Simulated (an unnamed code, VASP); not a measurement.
## One calculation of BeH2, two programs

```xyz
3
Lattice="0.0000 2.1408 2.1408 2.1408 0.0000 2.1408 2.1408 2.1408 0.0000" Properties=species:S:1:pos:R:3 pbc="T T T"
Be    0.0000    0.0000    0.0000
H     1.0704    1.0704    1.0704
H     3.2112    3.2112    3.2112
```

Alike in both runs: task single point; functional PBE; k mesh 8 × 8 × 8; occupations gaussian, width 0.05 eV; no spin polarisation.

|  | VASP | unnamed code |
| --- | --- | --- |
| version | VASP 6.6.1 | unnamed code |
| potentials or method | VASP PAW PBE potentials, release 64 (Be, H), cutoff 600 eV | scalar-relativistic, plane waves, PAW |
| valence electrons in the cell | 4 | 4 |

```csv
,VASP,unnamed code,unnamed code less VASP
gap on the k mesh at the Fermi level (eV),none,none,-
pressure (GPa),-15.0,-15.0,+0.04
```

A gap of «none» marks a metal or a gap that the smearing closes.

Run times:

- unnamed code: 1.1 s of wall time on 1 thread of an Arm Neoverse N1, started by `dft run input.yaml --threads 1 --pin off --max-ram 1228MiB --backend cpu --events-out ev --progress --plain --runs-dir out`.

Each run was timed once on a host shared with other jobs, which can slow it. A run may also have computed things that aren't shown. The unnamed code was a development build.
